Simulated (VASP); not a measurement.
# NaCl (P6_3/mmc) in VASP: a series of runs

The runs below take NaCl through single point, with PBE, r2SCAN.

Program: VASP 6.6.1. These are calculated values, not measurements. Logs are shortened: lines on timing, memory, paths and dates and some standing lists are left out, and cuts for length are marked.

## 1. The cell of the first run

It takes space group P6_3/mmc (No. 194, hexagonal). Conventional cell: a = 4.033 Å, b = 4.033 Å, c = 6.973 Å, α = 90.00°, β = 90.00°, γ = 120.00°. Within 3.8 Å of Na (site symmetry -3m) lie 6 Cl at 2.91 Å and 2 Na at 3.49 Å. Cl (site symmetry -6m2) has 6 Na at 2.91 Å within 3.8 Å.

## 2. Single point, PBE (24.56 Å³/atom)

Input file INCAR:

```
SYSTEM = NaCl
ALGO = Normal
EDIFF = 1E-7
ENCUT = 520
GGA = PE
ISIF = 2
ISMEAR = 0
LASPH = .True.
LCHARG = .False.
LREAL = .False.
LWAVE = .False.
NBANDS = 22
NELM = 80
PREC = Accurate
SIGMA = 0.01
```

Input file KPOINTS:

```
k-points
0
Gamma
  6 6 4
  0 0 0
```

Input file POSCAR:

```
NaCl
1.0
    4.0330371356      0.0000000000      0.0000000000
   -2.0165185678      3.4927126138      0.0000000000
    0.0000000000      0.0000000000      6.9729499675
Na Cl
2 2
Direct
    0.0000000000      0.0000000000      0.0000000000
    0.0000000000      0.0000000000      0.5000000000
    0.3333333333      0.6666666667      0.2500000000
    0.6666666667      0.3333333333      0.7500000000
```

Potentials or basis: VASP PAW PBE potentials, release 64 (Na_pv, Cl).

Launch:

```bash
$ cat potpaw_PBE.64/Na_pv/POTCAR potpaw_PBE.64/Cl/POTCAR > POTCAR
$ mpirun -np 1 vasp_std > vasp.out
```

OUTCAR:

```text
SYSTEM = NaCl
   EDIFF = 1E-7
   ENCUT = 520
   GGA = PE
   ISIF = 2
   ISMEAR = 0
   LASPH = .True.
   LREAL = .False.
   NELM = 80
   PREC = Accurate

 ion  position               nearest neighbor table
   1  0.000  0.000  0.000-
   2  0.000  0.000  0.500-
   3  0.333  0.667  0.250-
   4  0.667  0.333  0.750-

  LATTYP: Found a hexagonal cell.
 ALAT       =     4.0330371356
 C/A-ratio  =     1.7289575407

  Lattice vectors:

 A1 = (   4.0330371356,   0.0000000000,   0.0000000000)
 A2 = (  -2.0165185678,   3.4927126138,   0.0000000000)
 A3 = (   0.0000000000,   0.0000000000,   6.9729499675)

Analysis of symmetry for initial positions (statically):
=====================================================================
 Subroutine PRICEL returns:
 Original cell was already a primitive cell.

 Routine SETGRP: Setting up the symmetry group for a
 hexagonal supercell.

 Subroutine GETGRP returns: Found 24 space group operations
 (whereof 12 operations were pure point group operations)
 out of a pool of 24 trial point group operations.

The static configuration has the point symmetry D_3d.
 The point group associated with its full space group is D_6h.

Analysis of symmetry for dynamics (positions and initial velocities):
=====================================================================
 Subroutine PRICEL returns:
 Original cell was already a primitive cell.

 Routine SETGRP: Setting up the symmetry group for a
 hexagonal supercell.

 Subroutine GETGRP returns: Found 24 space group operations
 (whereof 12 operations were pure point group operations)
 out of a pool of 24 trial point group operations.

The dynamic configuration has the point symmetry D_3d.
 The point group associated with its full space group is D_6h.

 Subroutine INISYM returns: Found 24 space group operations
 (whereof 12 operations are pure point group operations),
 and found     1 'primitive' translations

----------------------------------------------------------------------------------------

                                     Primitive cell

  volume of cell :      98.2226

[... 82 lines left out ...]
   ISPIN  =      1    spin polarized calculation?
   LNONCOLLINEAR =      F non collinear calculations
   LSORBIT =      F    spin-orbit coupling
   LASPH  =      T    aspherical Exc in radial PAW
   ENCUT  =  520.0 eV  38.22 Ry    6.18 a.u.   7.50  7.50 12.97*2*pi/ulx,y,z
   NELM   =     80;   NELMIN=  2; NELMDL= -5     # of ELM steps
   EDIFF  = 0.1E-06   stopping-criterion for ELM
   LREAL  =      F    real-space projection
   EDIFFG = 0.1E-05   stopping-criterion for IOM
   NSW    =      0    number of steps for IOM
   IBRION =     -1    ionic relax: 0-MD 1-quasi-New 2-CG
   NFREE  =      0    steps in history (QN), initial steepest desc. (CG)
   ISIF   =      2    stress and relaxation
   ISYM   =      2    0-nonsym 1-usesym 2-fastsym
   POTIM  = 0.5000    time-step for ionic-motion
   TEBEG  =    0.0;   TEEND  =   0.0 temperature during run
   PSTRESS=    0.0 pullay stress
   NELECT =      28.0000    total number of electrons
   NUPDOWN=      -1.0000    fix difference up-down
   EMIN   =  10.00;   EMAX   =-10.00  energy-range for DOS
   EFERMI =   0.00;   METHOD = LEGACY
   ISMEAR =     0;   SIGMA  =   0.01  broadening in eV -4-tet -1-fermi 0-gaus
   EFERMI_NEDOS =   21; number of points for ismear=-14 and -15
   IALGO  =     38    algorithm
   IMIX   =      4    mixing-type and parameters
     AMIX     =   0.40;   BMIX     =  1.00
     AMIX_MAG =   1.60;   BMIX_MAG =  1.00
  volume/ion in A,a.u.               =      24.56       165.71
  Fermi-wavevector in a.u.,A,eV,Ry     =   1.077433  2.036053 15.794487  1.160862
  Thomas-Fermi vector in A             =   2.213345
   LORBIT       =      0    0 simple, 1 ext, 2 COOP (PROOUT), +10 PAW based schemes
   GGA     = PE    functional components
   LHFCALC =     F    Hartree Fock is set to
   AEXX    =    0.0000 exact exchange contribution
   IVDW    =     0    specifies the selected vdW correction
   LEPSILON=     F    determine dielectric tensor
   LRPA    =     F    only Hartree local field effects (RPA)
 non-spin polarized calculation
 Gauss-broadening in eV      SIGMA  =   0.01
  energy-cutoff  :      520.00
  volume of cell :       98.22
 maximum number of plane-waves:      2690
 NGX is ok and might be reduce to    30

 number of electron      27.9999999 magnetization

 Free energy of the ion-electron system (eV)
  ---------------------------------------------------
  ext. energy  EPLUGINS =         0.00000000
  ---------------------------------------------------
  free energy    TOTEN  =       -13.43357585 eV

  energy without entropy =      -13.43357585  energy(sigma->0) =      -13.43357585

 E-fermi :  -1.0865     XC(G=0):  -7.7811

 val. band max:       -1.1532051590   @ k =   0.0000   0.0000   0.0000
 cond. band min:       3.5379031300   @ k =   0.0000   0.0000   0.0000
 fundamental gap:      4.6911082890
 Fermi energy:        -1.0864861473

 k-point     1 :       0.0000    0.0000    0.0000
  band No.  band energies     occupation
      1     -22.3379      2.00000
      2     -22.3020      2.00000
      3     -22.3020      2.00000
      4     -22.2977      2.00000
      5     -22.2977      2.00000
      6     -22.2943      2.00000
[... 514 lines left out ...]
     21       9.9500      0.00000
     22       9.9500      0.00000

------------------------ aborting loop because EDIFF is reached ----------------------------------------

  FORCE on cell =-STRESS in cart. coord.  units (eV):
  Direction    XX          YY          ZZ          XY          YZ          ZX
  --------------------------------------------------------------------------------------
  -------------------------------------------------------------------------------------
  Total       -0.7414468     -0.7414468     -0.7723887      0.0000000      0.0000000     -0.0000000
  in kB      -12.0942502    -12.0942502    -12.5989650      0.0000000      0.0000000     -0.0000000
  external PRESSURE =     -12.2624884 kB  Pullay stress =       0.0000000 kB

 VOLUME and BASIS-vectors are now :
 -----------------------------------------------------------------------------
  energy-cutoff  :      520.00
  volume of cell :       98.22
      direct lattice vectors                 reciprocal lattice vectors
     4.033037136  0.000000000  0.000000000     0.247952093  0.143155208  0.000000000
    -2.016518568  3.492712614  0.000000000     0.000000000  0.286310416  0.000000000
     0.000000000  0.000000000  6.972949967     0.000000000  0.000000000  0.143411326

 POSITION                                       TOTAL-FORCE (eV/Angst)
 -----------------------------------------------------------------------------------
      0.00000      0.00000      0.00000        -0.000000      0.000000      0.000000
      0.00000      0.00000      3.48647         0.000000      0.000000      0.000000
     -0.00000      2.32848      1.74324         0.000000      0.000000     -0.000000
      2.01652      1.16424      5.22971        -0.000000      0.000000      0.000000
 -----------------------------------------------------------------------------------
    total drift:                               -0.000000      0.000000     -0.000000

  FREE ENERGIE OF THE ION-ELECTRON SYSTEM (eV)
  ---------------------------------------------------
  free  energy   TOTEN  =       -13.4335758470 eV

  energy  without entropy=      -13.4335758470  energy(sigma->0) =      -13.43357585
```

stdout:

```text
POSCAR found type information on POSCAR NaCl
 POSCAR found :  2 types and       4 ions
 scaLAPACK will be used
 LDA part: xc-table for (Slater+PW92), standard interpolation
 POSCAR, INCAR and KPOINTS ok, starting setup
 FFT: planning ... GRIDC
 FFT: planning ... GRID_SOFT
 FFT: planning ... GRID
 WAVECAR not read
 entering main loop
```

It took 18 s on 1 thread of Intel Xeon 6975P-C (Granite Rapids), shared host; peak memory 0.21 GiB.

What came out:

```
Free energy            : -13.4336 eV
Pressure               : -1.2 GPa
Band gap on the k mesh : 4.69 eV
```

Levels at points of the mesh, in eV from the valence-band top:
| k point | band 12 | band 13 | band 14 | band 15 | band 16 | band 17 |
| --- | --- | --- | --- | --- | --- | --- |
| (0.00, 0.00, 0.00) | -0.17 | 0.00 | 0.00 | 4.69 | 7.14 | 9.47 |
| (0.50, 0.00, 0.00) | -0.54 | -0.49 | -0.26 | 7.43 | 7.83 | 7.95 |
| (0.00, 0.00, 0.50) | -0.09 | -0.09 | -0.09 | 6.08 | 6.08 | 9.50 |
| (0.50, 0.00, 0.50) | -0.55 | -0.37 | -0.37 | 7.24 | 7.24 | 8.92 |

A k mesh can miss the band edges.

## 3. Single point, r2SCAN (20.77 Å³/atom)

This run uses another cell than the first one, of 20.77 Å³/atom.

Input file POSCAR:

```
NaCl
1.0
    3.8128150678      0.0000000000      0.0000000000
   -1.9064075339      3.3019947087      0.0000000000
    0.0000000000      0.0000000000      6.5992917754
Na Cl
2 2
Direct
    0.0000000000      0.0000000000      0.0000000000
    0.0000000000      0.0000000000      0.5000000000
    0.3333333333      0.6666666667      0.2500000000
    0.6666666667      0.3333333333      0.7500000000
```

Input file INCAR.step1:

```
PREC = Accurate
ENCUT = 520
ISMEAR = 0
SIGMA = 0.01
LREAL = False
LASPH = True
NELM = 80
NBANDS = 22
GGA = PE
ALGO = Normal
EDIFF = 1E-4
LWAVE = True
LCHARG = False
```

Input file INCAR.step2:

```
PREC = Accurate
ENCUT = 520
EDIFF = 1E-6
ISMEAR = 0
SIGMA = 0.01
LREAL = False
LASPH = True
NELM = 80
ALGO = Normal
ISIF = 2
LWAVE = False
LCHARG = False
METAGGA = R2SCAN
LMIXTAU = True
NBANDS = 22
ISTART = 1
```

Input file KPOINTS:

```
Automatic mesh
0
Gamma
  6 6 4
```

Potentials or basis: VASP PAW PBE potentials, release 64 (Na_pv, Cl).

Launch:

```bash
$ cat potpaw_PBE.64/Na_pv/POTCAR potpaw_PBE.64/Cl/POTCAR > POTCAR
$ cp INCAR.step1 INCAR
$ mpirun -np 1 vasp_std > vasp.out
$ cp INCAR.step2 INCAR
$ mpirun -np 1 vasp_std > vasp.out
```

Wall time 54 s (1 thread of Intel Xeon 6975P-C (Granite Rapids), shared host); peak memory 0.2 GiB.

It converged, with:

- Free energy: -27.4460 eV
- Pressure: 1.7 GPa
- Band gap on the k mesh: 6.16 eV

Stress tensor (GPa, compression positive):
```
1.62 0.00 0.00
0.00 1.62 0.00
0.00 0.00 1.80
```

Levels at points of the mesh, in eV from the valence-band top:
| k point | band 12 | band 13 | band 14 | band 15 | band 16 | band 17 |
| --- | --- | --- | --- | --- | --- | --- |
| (0.00, 0.00, 0.00) | -0.25 | 0.00 | 0.00 | 6.16 | 8.21 | 10.85 |
| (0.50, 0.00, 0.00) | -0.75 | -0.65 | -0.38 | 8.55 | 8.65 | 9.18 |
| (0.00, 0.00, 0.50) | -0.13 | -0.13 | -0.13 | 7.66 | 7.66 | 10.61 |
| (0.50, 0.00, 0.50) | -0.75 | -0.52 | -0.52 | 8.42 | 8.42 | 9.58 |

Caveat: the PAW data sets were made with another functional, which shifts forces and pressure a little.
